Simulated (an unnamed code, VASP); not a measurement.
**Two plane-wave programs on Mg3CdS4**

```
CELL_PARAMETERS angstrom
3.76200 0.00018 0.00029
0.00018 3.76196 -0.00011
0.00051 -0.00035 10.59615
ATOMIC_POSITIONS crystal
Mg 0.00002 0.00006 0.75431
Mg 0.49986 0.49998 0.00000
Mg 0.00021 0.99993 0.24571
Cd 0.49991 0.50001 0.50000
S 0.99994 0.00000 0.99999
S 0.50008 0.49998 0.24339
S 0.99994 0.00000 0.50000
S 0.50005 0.50003 0.75660
```

Change from the starting cell: cell x1, atoms moved at random (sigma 0.1 Å) and cell strained at random (1.5 %), then relaxed without symmetry.

Alike in both runs: functional PBE; k mesh 4 × 4 × 2; occupations gaussian, width 0.1 eV; no spin polarisation.

The unnamed code relaxed the structure, and its values are those at the end. VASP's run is a single point on that final structure, the one shown.

|  | VASP | unnamed code |
| --- | --- | --- |
| version | VASP 6.6.1 | unnamed code |
| potentials or method | VASP PAW PBE potentials, release 64 (Mg, Cd, S), cutoff 520 eV | scalar-relativistic, plane waves, PAW |
| valence electrons in the cell | 42 | 74 |

VASP gave:

| Property | Result |
| --- | --- |
| gap on the k mesh at the Fermi level (eV) | 1.05 |
| least direct gap on the mesh (eV) | 1.83 |
| pressure (GPa) | -0.1 |
| rms of the force components (eV/Å) | 0.012 |

**Question.** Estimate the unnamed code's values.

**Answer.** gap on the k mesh at the Fermi level (eV): 1.06; least direct gap on the mesh (eV): 1.84; pressure (GPa): 0.0; rms of the force components (eV/Å): 0.005.

VASP's potentials hold 42 valence electrons a cell and the unnamed code's 74, so a difference there can come from the potentials and not from the codes.

Cost of the runs:

- unnamed code: 109 s of wall time on 1 thread of an Intel Xeon at 2.5 GHz (Skylake/Cascade Lake), started by `dft run input.yaml --threads 1 --pin off --max-ram 2560MiB --backend cpu --events-out ev --progress --plain --runs-dir out`.

Each time is that of a single run on a host shared with other jobs, which can slow it. The unnamed code's time covers its whole relaxation, of 6 steps. The unnamed code was a development build. These times show the scale of the cost.
